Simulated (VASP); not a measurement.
# MnS (Fm-3m) in VASP: further runs

Aim: see how the results for MnS move with the level of theory and the settings. Levels: PBE exchange alone, RPBE. Tasks: single point.

All numbers are computed with VASP 6.6.1; they aren't measurements. Logs are shortened: lines on timing, memory, paths and dates and some standing lists are left out, and cuts for length are marked.

## 1. The cell of the first run

It takes space group Fm-3m (No. 225, cubic). The conventional cell has a = 5.139 Å, b = 5.139 Å, c = 5.139 Å, α = 90.00°, β = 90.00°, γ = 90.00°. Within 3.4 Å of Mn (site symmetry m-3m) lie 6 S at 2.57 Å. Within 3.4 Å of S (site symmetry m-3m) lie 6 Mn at 2.57 Å.

## 2. Single point, PBE exchange alone, collinear spin, ferromagnetic start

File INCAR:

```
PREC = Accurate
ENCUT = 520
EDIFF = 1E-6
ISMEAR = -1
SIGMA = 0.05
LREAL = F
LASPH = T
NELM = 150
ALGO = Fast
ISIF = 2
LWAVE = F
LCHARG = F
ISPIN = 2
MAGMOM = 4 0
LORBIT = 11
LMAXMIX = 4
GGA = PE
ALDAC = 0.0
AGGAC = 0.0
NBANDS = 20
```

File KPOINTS:

```
regular mesh
0
Gamma
  9 9 9
```

File POSCAR:

```
MnS
1.0
    0.0000000000      2.5692997390      2.5692997390
    2.5692997390      0.0000000000      2.5692997390
    2.5692997390      2.5692997390      0.0000000000
Mn S
1 1
Direct
    0.0000000000      0.0000000000      0.0000000000
    0.5000000000      0.5000000000      0.5000000000
```

Potentials or basis: VASP PAW PBE potentials, release 64 (Mn_pv, S).

Run with:

```
cat potpaw_PBE.64/Mn_pv/POTCAR potpaw_PBE.64/S/POTCAR > POTCAR
mpirun -np 1 vasp_std > vasp.out
```

OUTCAR:

```text
PREC = Accurate
   ENCUT = 520
   EDIFF = 1E-6
   ISMEAR = -1
   LREAL = F
   LASPH = T
   NELM = 150
   ISIF = 2
   ISPIN = 2
   LORBIT = 11
   GGA = PE

 ion  position               nearest neighbor table
   1  0.000  0.000  0.000-   2 2.57   2 2.57   2 2.57   2 2.57   2 2.57   2 2.57
   2  0.500  0.500  0.500-   1 2.57   1 2.57   1 2.57   1 2.57   1 2.57   1 2.57

  LATTYP: Found a face centered cubic cell.
 ALAT       =     5.1385994780

  Lattice vectors:

 A1 = (   0.0000000000,   2.5692997390,   2.5692997390)
 A2 = (   2.5692997390,   0.0000000000,   2.5692997390)
 A3 = (   2.5692997390,   2.5692997390,   0.0000000000)

Analysis of symmetry for initial positions (statically):
=====================================================================
 Subroutine PRICEL returns:
 Original cell was already a primitive cell.

 Routine SETGRP: Setting up the symmetry group for a
 face centered cubic supercell.

 Subroutine GETGRP returns: Found 48 space group operations
 (whereof 48 operations were pure point group operations)
 out of a pool of 48 trial point group operations.

The static configuration has the point symmetry O_h .

Analysis of symmetry for dynamics (positions and initial velocities):
=====================================================================
 Subroutine PRICEL returns:
 Original cell was already a primitive cell.

 Routine SETGRP: Setting up the symmetry group for a
 face centered cubic supercell.

 Subroutine GETGRP returns: Found 48 space group operations
 (whereof 48 operations were pure point group operations)
 out of a pool of 48 trial point group operations.

The dynamic configuration has the point symmetry O_h .

Analysis of structural, dynamic, and magnetic symmetry:
=====================================================================
 Subroutine PRICEL returns:
 Original cell was already a primitive cell.

 Routine SETGRP: Setting up the symmetry group for a
 face centered cubic supercell.

 Subroutine GETGRP returns: Found 48 space group operations
 (whereof 48 operations were pure point group operations)
 out of a pool of 48 trial point group operations.

The overall configuration has the point symmetry O_h .

 Subroutine INISYM returns: Found 48 space group operations
 (whereof 48 operations are pure point group operations),
 and found     1 'primitive' translations

----------------------------------------------------------------------------------------

                                     Primitive cell

  volume of cell :      33.9214

  direct lattice vectors                    reciprocal lattice vectors
     0.000000000  2.569299739  2.569299739    -0.194605554  0.194605554  0.194605554
     2.569299739  0.000000000  2.569299739     0.194605554 -0.194605554  0.194605554
     2.569299739  2.569299739  0.000000000     0.194605554  0.194605554 -0.194605554

  length of vectors
     3.633538537  3.633538537  3.633538537     0.337066708  0.337066708  0.337066708

  position of ions in fractional coordinates (direct lattice)
     0.000000000  0.000000000  0.000000000
     0.500000000  0.500000000  0.500000000

  ion indices of the primitive-cell ions
   primitive index   ion index
                 1           1
                 2           2

----------------------------------------------------------------------------------------

 KPOINTS: regular mesh

Automatic generation of k-mesh.
 Grid dimensions read from file:
 generate k-points for:    9    9    9

 Generating k-lattice:

  Cartesian coordinates                     Fractional coordinates (reciprocal lattice)
    -0.021622839  0.021622839  0.021622839     0.111111111  0.000000000  0.000000000
     0.021622839 -0.021622839  0.021622839     0.000000000  0.111111111  0.000000000
     0.021622839  0.021622839 -0.021622839     0.000000000  0.000000000  0.111111111

  Length of vectors
     0.037451856  0.037451856  0.037451856

  Shift w.r.t. Gamma in fractional coordinates (k-lattice)
     0.000000000  0.000000000  0.000000000

 Subroutine IBZKPT returns following result:
 ===========================================

 Found     35 irreducible k-points:

 Following reciprocal coordinates:
            Coordinates               Weight
  0.000000  0.000000  0.000000      1.000000
  0.111111  0.000000  0.000000      8.000000
  0.222222  0.000000  0.000000      8.000000
  0.333333  0.000000  0.000000      8.000000
  0.444444  0.000000  0.000000      8.000000
  0.111111  0.111111  0.000000      6.000000
[... 16 lines left out ...]
 -0.333333  0.333333  0.000000     12.000000
  0.444444  0.444444  0.000000      6.000000
 [... further k-points ...]
   k-points           NKPTS =     35   k-points in BZ     NKDIM =     35   number of bands    NBANDS=     20
   number of dos      NEDOS =    301   number of ions     NIONS =      2
   total plane-waves  NPLWV =  21952
   dimension x,y,z NGX =    28 NGY =   28 NGZ =   28
   dimension x,y,z NGXF=    56 NGYF=   56 NGZF=   56
   ions per type =               1   1
   NGX,Y,Z   is equivalent  to a cutoff of  12.81, 12.81, 12.81 a.u.
   NGXF,Y,Z  is equivalent  to a cutoff of  25.62, 25.62, 25.62 a.u.
 SYSTEM =  unknown system
   PREC   = accura    normal or accurate (medium, high low for compatibility)
   ISTART =      0    job   : 0-new  1-cont  2-samecut
   ICHARG =      2    charge: 1-file 2-atom 10-const
   ISPIN  =      2    spin polarized calculation?
   LNONCOLLINEAR =      F non collinear calculations
   LSORBIT =      F    spin-orbit coupling
   LASPH  =      T    aspherical Exc in radial PAW
   ENCUT  =  520.0 eV  38.22 Ry    6.18 a.u.   6.76  6.76  6.76*2*pi/ulx,y,z
   NELM   =    150;   NELMIN=  2; NELMDL= -5     # of ELM steps
   EDIFF  = 0.1E-05   stopping-criterion for ELM
   LREAL  =      F    real-space projection
   EDIFFG = 0.1E-04   stopping-criterion for IOM
   NSW    =      0    number of steps for IOM
   IBRION =     -1    ionic relax: 0-MD 1-quasi-New 2-CG
   NFREE  =      0    steps in history (QN), initial steepest desc. (CG)
   ISIF   =      2    stress and relaxation
   ISYM   =      2    0-nonsym 1-usesym 2-fastsym
   POTIM  = 0.5000    time-step for ionic-motion
   TEBEG  =    0.0;   TEEND  =   0.0 temperature during run
   PSTRESS=    0.0 pullay stress
   NELECT =      19.0000    total number of electrons
   NUPDOWN=      -1.0000    fix difference up-down
   EMIN   =  10.00;   EMAX   =-10.00  energy-range for DOS
   EFERMI =   0.00;   METHOD = LEGACY
   ISMEAR =    -1;   SIGMA  =   0.05  broadening in eV -4-tet -1-fermi 0-gaus
   EFERMI_NEDOS =   21; number of points for ismear=-14 and -15
   IALGO  =     68    algorithm
   IMIX   =      4    mixing-type and parameters
     AMIX     =   0.40;   BMIX     =  1.00
     AMIX_MAG =   1.60;   BMIX_MAG =  1.00
  volume/ion in A,a.u.               =      16.96       114.46
  Fermi-wavevector in a.u.,A,eV,Ry     =   1.349485  2.550156 24.777687  1.821109
  Thomas-Fermi vector in A             =   2.477068
   LORBIT       =     11    0 simple, 1 ext, 2 COOP (PROOUT), +10 PAW based schemes
   GGA     = PE    functional components
   LHFCALC =     F    Hartree Fock is set to
   AEXX    =    0.0000 exact exchange contribution
   IVDW    =     0    specifies the selected vdW correction
   LEPSILON=     F    determine dielectric tensor
   LRPA    =     F    only Hartree local field effects (RPA)
 spin polarized calculation
 RMM-DIIS sequential band-by-band and
  energy-cutoff  :      520.00
  volume of cell :       33.92
 maximum number of plane-waves:       941
   NGX = 13   NGY = 13   NGZ = 13

 number of electron      19.0000000 magnetization       4.7887378

 Free energy of the ion-electron system (eV)
  ---------------------------------------------------
  ext. energy  EPLUGINS =         0.00000000
  ---------------------------------------------------
  free energy    TOTEN  =       -11.83869877 eV

  energy without entropy =      -11.83355841  energy(sigma->0) =      -11.83612859

 E-fermi :   8.7144     XC(G=0):  -9.1163

 val. band max:        8.6986231931   @ k =  -0.4444   0.4444   0.1111
 cond. band min:       8.7359017034   @ k =   0.3333   0.2222   0.0000
 fundamental gap:      0.0372785103
 Fermi energy:         8.7144164151

 spin component 1

 k-point     1 :       0.0000    0.0000    0.0000
  band No.  band energies     occupation
      1     -42.2758      1.00000
      2     -42.2758      1.00000
      3     -42.2758      1.00000
      4      -6.1904      1.00000
      5       4.9301      1.00000
      6       4.9301      1.00000
[... 12 lines left out ...]
     19      20.5896      0.00000
     20      21.0359      0.00000
[... 507 lines left out ...]
 k-point    24 :       0.4444    0.4444    0.0000
  band No.  band energies     occupation
      1     -42.2844      1.00000
      2     -42.2794      1.00000
      3     -42.2794      1.00000
      4      -4.6930      1.00000
      5       2.5218      1.00000
      6       4.4285      1.00000
[... 12 lines left out ...]
     19      23.4753      0.00000
     20      23.4753      0.00000

 [... further k-points ...]

 spin component 2

 k-point     1 :       0.0000    0.0000    0.0000
  band No.  band energies     occupation
      1     -37.1566      1.00000
      2     -37.1565      1.00000
      3     -37.1565      1.00000
      4      -5.7728      1.00000
      5       7.0093      1.00000
      6       7.0093      1.00000
[... 12 lines left out ...]
     19      21.8741      0.00000
     20      23.2212      0.00000
[... 507 lines left out ...]
 k-point    24 :       0.4444    0.4444    0.0000
  band No.  band energies     occupation
      1     -37.1684      1.00000
      2     -37.1615      1.00000
      3     -37.1615      1.00000
      4      -4.3307      1.00000
      5       3.1162      1.00000
      6       5.4970      1.00000
[... 12 lines left out ...]
     19      24.1225      0.00000
     20      24.1225      0.00000

 [... further k-points ...]

------------------------ aborting loop because EDIFF is reached ----------------------------------------

  FORCE on cell =-STRESS in cart. coord.  units (eV):
  Direction    XX          YY          ZZ          XY          YZ          ZX
  --------------------------------------------------------------------------------------
  -------------------------------------------------------------------------------------
  Total        3.4729884      3.4729884      3.4729884      0.0000000      0.0000000      0.0000000
  in kB      164.0361642    164.0361642    164.0361642      0.0000000      0.0000000      0.0000000
  external PRESSURE =     164.0361642 kB  Pullay stress =       0.0000000 kB

 VOLUME and BASIS-vectors are now :
 -----------------------------------------------------------------------------
  energy-cutoff  :      520.00
  volume of cell :       33.92
      direct lattice vectors                 reciprocal lattice vectors
     0.000000000  2.569299739  2.569299739    -0.194605554  0.194605554  0.194605554
     2.569299739  0.000000000  2.569299739     0.194605554 -0.194605554  0.194605554
     2.569299739  2.569299739  0.000000000     0.194605554  0.194605554 -0.194605554

 POSITION                                       TOTAL-FORCE (eV/Angst)
 -----------------------------------------------------------------------------------
      0.00000      0.00000      0.00000        -0.000000     -0.000000      0.000000
      2.56930      2.56930      2.56930         0.000000      0.000000      0.000000
 -----------------------------------------------------------------------------------
    total drift:                               -0.000000      0.000000      0.000000

  FREE ENERGIE OF THE ION-ELECTRON SYSTEM (eV)
  ---------------------------------------------------
  free  energy   TOTEN  =       -11.8386987718 eV

  energy  without entropy=      -11.8335584136  energy(sigma->0) =      -11.83612859

 total charge

# of ion       s       p       d       tot
------------------------------------------
    1        0.227   6.181   4.944  11.352
    2        1.337   2.466   0.000   3.803
--------------------------------------------------
tot          1.564   8.646   4.944  15.154

 magnetization (x)

# of ion       s       p       d       tot
------------------------------------------
    1        0.059   0.047   4.226   4.332
    2        0.025   0.075   0.000   0.100
--------------------------------------------------
tot          0.084   0.122   4.226   4.431
```

Run time: 90 s. Hardware: 1 thread of Oxide Virtual Turin-like, shared host; peak memory 0.15 GiB.

Results:

| Quantity | Value |
| --- | --- |
| Free energy | -11.8387 eV |
| Pressure | 16.4 GPa |
| Net moment | 4.79 μB per cell |
| Site moments | Mn +4.33; S +0.10 μB |
| Valence electrons inside the program's atomic spheres | Mn 11.35; S 3.80 |

Levels at points of the mesh, in eV from the Fermi level:
Spin up:
```tsv
k point	band 10	band 11	band 12	band 13	band 14	band 15
(0.00, 0.00, 0.00)	-2.01	-2.01	-2.01	2.00	8.66	8.66
```
Spin down:
```
           k point  band 5  band 6  band 7  band 8  band 9  band 10
(0.00, 0.00, 0.00)   -1.71   -1.71   -1.71    0.43    0.43     0.43
```

Caveat: the cell stands under pressure; a cell with one magnetic atom can't hold antiferromagnetic order, which such compounds often take; semilocal functionals often make such compounds metallic where correlation or magnetic order opens a gap, which also shifts bond lengths.

## 3. Single point, RPBE, collinear spin, ferromagnetic start

This run uses another cell than the first one, of 17.31 Å³/atom.

File INCAR:

```
SYSTEM = MnS
PREC = Accurate
ENCUT = 520
EDIFF = 1E-7
ISMEAR = -1
SIGMA = 0.05
LREAL = .FALSE.
LASPH = .TRUE.
NELM = 150
ALGO = Fast
ISIF = 2
LWAVE = .FALSE.
LCHARG = .TRUE.
ISPIN = 2
MAGMOM = 4 0
LORBIT = 11
LMAXMIX = 4
GGA = RP
LELF = .TRUE.
LVHAR = .TRUE.
NBANDS = 20
```

File KPOINTS:

```
Automatic mesh
0
G
  9 9 9
  0 0 0
```

File POSCAR:

```
MnS
1.0
    0.0000000000      2.5870196075      2.5870196075
    2.5870196075      0.0000000000      2.5870196075
    2.5870196075      2.5870196075      0.0000000000
Mn S
1 1
Direct
    0.0000000000      0.0000000000      0.0000000000
    0.5000000000      0.5000000000      0.5000000000
```

Potentials or basis: VASP PAW PBE potentials, release 64 (Mn_pv, S).

Run with:

```
cat potpaw_PBE.64/Mn_pv/POTCAR potpaw_PBE.64/S/POTCAR > POTCAR
mpirun -np 1 vasp_std > vasp.out
```

Wall time 100 s (1 thread of Oxide Virtual Turin-like, shared host); peak memory 0.16 GiB.

It converged, with:

```
Free energy                                           : -13.4593 eV
Pressure                                              : 1.7 GPa
Net moment                                            : 4.72 μB per cell
Site moments                                          : Mn +4.27; S +0.10 μB
Valence electrons inside the program's atomic spheres : Mn 11.31; S 3.75
```

Levels at points of the mesh, in eV from the Fermi level:
Spin up:
```
           k point  band 8  band 9  band 10  band 11  band 12  band 13  band 14  band 15  band 16  band 17
(0.00, 0.00, 0.00)   -3.37   -3.37    -1.93    -1.93    -1.93     1.91     8.58     8.58     8.58    10.68
```
Spin down:
```
           k point  band 5  band 6  band 7  band 8  band 9  band 10
(0.00, 0.00, 0.00)   -1.71   -1.71   -1.71    0.35    0.35     0.35
```

Caveat: the PAW data sets were made with another functional, which shifts forces and pressure a little; a cell with one magnetic atom can't hold antiferromagnetic order, which such compounds often take; semilocal functionals often make such compounds metallic where correlation or magnetic order opens a gap, which also shifts bond lengths.

## 4. Single point, PBE exchange alone, collinear spin, ferromagnetic start

This run uses another cell than the first one, of 17.31 Å³/atom.

File INCAR:

```
PREC = Accurate
ENCUT = 520
EDIFF = 1E-7
ISMEAR = -1
SIGMA = 0.05
LREAL = F
LASPH = T
NELM = 150
ALGO = Normal
ISIF = 2
LWAVE = F
LCHARG = F
ISPIN = 2
MAGMOM = 4 0
LORBIT = 11
LMAXMIX = 4
GGA = PE
ALDAC = 0.0
AGGAC = 0.0
NBANDS = 20
```

File KPOINTS:

```
regular mesh
0
Gamma
  9 9 9
```

POSCAR is that of step 3.

Run with:

```
cat potpaw_PBE.64/Mn_pv/POTCAR potpaw_PBE.64/S/POTCAR > POTCAR
mpirun -np 1 vasp_std > vasp.out
```

It took 86 s on 1 thread of Oxide Virtual Turin-like, shared host; peak memory 0.15 GiB.

The run converged. Its results:

| Quantity | Value |
| --- | --- |
| Free energy | -11.9072 eV |
| Pressure | 14.5 GPa |
| Net moment | 4.83 μB per cell |
| Site moments | Mn +4.36; S +0.10 μB |
| Valence electrons inside the program's atomic spheres | Mn 11.33; S 3.80 |

Levels at points of the mesh, in eV from the Fermi level:
Spin up:
```tsv
k point	band 8	band 9	band 10	band 11	band 12	band 13	band 14	band 15	band 16	band 17
(0.00, 0.00, 0.00)	-3.69	-3.69	-2.00	-2.00	-2.00	1.82	8.61	8.61	8.61	11.05
```
Spin down:
| k point | band 3 | band 4 | band 5 | band 6 | band 7 | band 8 | band 9 | band 10 | band 11 | band 12 |
| --- | --- | --- | --- | --- | --- | --- | --- | --- | --- | --- |
| (0.00, 0.00, 0.00) | -45.87 | -14.36 | -1.69 | -1.69 | -1.69 | 0.47 | 0.47 | 0.47 | 0.50 | 0.50 |

Caveat: the cell stands under pressure; a cell with one magnetic atom can't hold antiferromagnetic order, which such compounds often take; semilocal functionals often make such compounds metallic where correlation or magnetic order opens a gap, which also shifts bond lengths.

## 5. Overview

| level | cell | gap on the mesh (eV) | pressure (GPa) | moment (μB) |
| --- | --- | --- | --- | --- |
| PBE exchange alone | a = 3.634 Å, angles 60.0°, 2 atoms | none | 16.4 | 4.79 |
| RPBE | a = 3.659 Å, angles 60.0°, 2 atoms | none | 1.7 | 4.72 |
| PBE exchange alone | a = 3.659 Å, angles 60.0°, 2 atoms | none | 14.5 | 4.83 |

Alike in all rows: task single point; potentials or basis VASP PAW PBE potentials, release 64 (Mn_pv, S); spin collinear, ferromagnetic start; k mesh 9 × 9 × 9; cutoff (eV) 520; smearing fermi-dirac 0.05 eV.

Caveats: a cell with one magnetic atom can't hold antiferromagnetic order, which such compounds often take; semilocal functionals often make such compounds metallic where correlation or magnetic order opens a gap, which also shifts bond lengths; the cell stands under pressure (at least some runs); the PAW data sets were made with another functional, which shifts forces and pressure a little (at least some runs).

Absolute energies hang on the potentials; compare differences alone.

The gap in the log of VASP goes by the Fermi energy; the results here count the filled bands.